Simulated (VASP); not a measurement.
CuI, 2 atoms in the cell. Symmetry: Imm2, No. 44, orthorhombic system. Conventional cell: a = 4.196 Å, b = 4.324 Å, c = 6.024 Å, α = 90.00°, β = 90.00°, γ = 90.00°. Cu (site symmetry mm2) has 4 I at 2.61 Å within 3.4 Å. I (site symmetry mm2) has 4 Cu at 2.61 Å within 3.4 Å.  This cell differs from its parent crystal: shear xy strain +3.0%.

```yaml
Program: VASP 6.6.1
Task: single point
Functional: PBE
Potentials_or_basis: VASP PAW PBE potentials, release 64 (Cu, I)
Cutoff: 520 eV
k_mesh: 8 × 8 × 8
Occupations: fermi-dirac, width 0.02 eV
Spin: no spin polarisation
Dipole_correction: no
Further_INCAR_settings: ALGO = Normal; EDIFF = 1e-06; NBANDS = 16
```

Potentials or basis: VASP PAW PBE potentials, release 64 (Cu, I).

The run is started by

```console
$ cat potpaw_PBE.64/Cu/POTCAR potpaw_PBE.64/I/POTCAR > POTCAR
$ mpirun -np 1 vasp_std > vasp.out
```

Hardware: 1 thread of Intel Xeon 8259CL, with other jobs on the host.

Task: Estimate the wall time of this run.

Result: It took 77 s on 1 thread of Intel Xeon 8259CL, on a shared host, peak memory 0.24 GiB. Counts: scf iterations 14, k points 95.
